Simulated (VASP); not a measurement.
Input of a VASP 6.6.1 run:

INCAR

```
PREC = Accurate
ENCUT = 600
EDIFF = 1E-6
ISMEAR = -1
SIGMA = 0.02
LREAL = F
LASPH = T
NELM = 100
ALGO = Normal
ISIF = 3
LWAVE = F
LCHARG = F
GGA = PE
IBRION = 2
NSW = 80
EDIFFG = -0.005
```

Contents of KPOINTS:

```
Automatic mesh
0
Gamma
  6 4 4
```

POSCAR

```
Ga4As3P
1.0
    3.8317776295      0.0000000000      0.0000000000
    0.0000000000      3.8317776295      5.4189518916
    0.0000000000     -3.8317776295      5.4189518916
P As Ga
1 3 4
Direct
    0.0000000000      0.0000000000      0.0000000000
    0.5000000000      0.0000000000      0.5000000000
    0.5000000000      0.5000000000      0.0000000000
    0.0000000000      0.5000000000      0.5000000000
    0.5000000000      0.8750000000      0.8750000000
    0.0000000000      0.8750000000      0.3750000000
    0.0000000000      0.3750000000      0.8750000000
    0.5000000000      0.3750000000      0.3750000000
```

Potentials or basis: VASP PAW PBE potentials, release 64 (P, As, Ga_d).

The run is started by

```sh
$ cat potpaw_PBE.64/P/POTCAR potpaw_PBE.64/As/POTCAR potpaw_PBE.64/Ga_d/POTCAR > POTCAR
$ mpirun -np 1 vasp_std > vasp.out
```

Estimate the space group after relaxing (to 0.1 Å).

Amm2 (No. 38).

Estimate the relaxed volume.

23.00 Å³/atom.

Estimate the relaxed cell.

a = 4.024 Å, b = 6.962 Å, c = 6.962 Å, α = 70.59°, β = 90.00°, γ = 90.00°.

Final structure:
```
P As Ga
1.0
     4.02414    0.00000    0.00000
     0.00000    4.02282    5.68230
     0.00000   -4.02282    5.68230
P As Ga
1 3 4
Direct
  0.00000 0.00002 0.00002
  0.50000 0.99971 0.50016
  0.50000 0.50016 0.99971
  0.00000 0.50015 0.50015
  0.50000 0.87990 0.87990
  0.00000 0.87801 0.36732
  0.00000 0.36732 0.87801
  0.50000 0.37472 0.37472
```

Caveat: the volume moved by over 15 % at a fixed basis, so the end points are rough.

The PBE cell relaxation behind this (8 atoms in its input) needed 13 min of wall time on one MPI rank of Intel Xeon 6975P-C (Granite Rapids). The host was shared with other jobs.
